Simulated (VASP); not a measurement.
Runs of VASP 6.6.1 on Be. The structure is that of space group Im-3m (No. 229), or close to it. The cells are those of the table. 

| task | cell | cutoff (eV) | smearing | gap on the mesh (eV) | pressure (GPa) |
| --- | --- | --- | --- | --- | --- |
| relaxation of cell and atoms | relaxed from a = 2.436 Å, angles 109.5°, 1 atom | 600 | fermi-dirac 0.05 eV | none | 0.0 |
| electric field gradients | a = 2.166 Å, angles 108.3, 108.3, 111.9°, 1 atom | 520 | tetrahedron | none | 0.3 |
| electric field gradients | a = 2.166 Å, angles 108.3, 108.3, 111.9°, 1 atom | 520 | fermi-dirac 0.05 eV | none | 0.4 |
| electric field gradients | a = 2.166 Å, angles 110.1, 110.1, 108.3°, 1 atom | 520 | fermi-dirac 0.05 eV | none | 0.2 |
| single point | a = 2.166 Å, angles 108.3, 108.3, 111.9°, 1 atom | 520 | fermi-dirac 0.05 eV | none | 0.4 |
| single point | a = 2.166 Å, angles 110.1, 110.1, 108.3°, 1 atom | 520 | fermi-dirac 0.05 eV | none | 0.2 |
| single point | a = 2.165 Å, angles 109.5°, 1 atom | 520 | fermi-dirac 0.05 eV | none | (a) |

Alike in all rows: level PBE; potentials or basis VASP PAW PBE potentials, release 64 (Be); no spin polarisation; k mesh 20 × 20 × 20.

Task: Estimate the missing entries.

Result: (a) 0.1.

Caveats: tetrahedron occupations give inexact forces and stress in metals (some runs).

A gap of «none» marks levels without a gap at the run's occupations.

Timing: 7 timed runs behind this took 6.9 to 57 s of wall time each (median 19 s), on one MPI rank of AMD EPYC 7R13 (Zen 3). Among them: PBE single point (3 runs), 6.9 to 15 s each; PBE cell relaxation, 57 s. Launch command: `mpirun -np 1 vasp_std > vasp.out`. Each time covers all that its run computed. The hosts were shared with other jobs, which can slow a run.
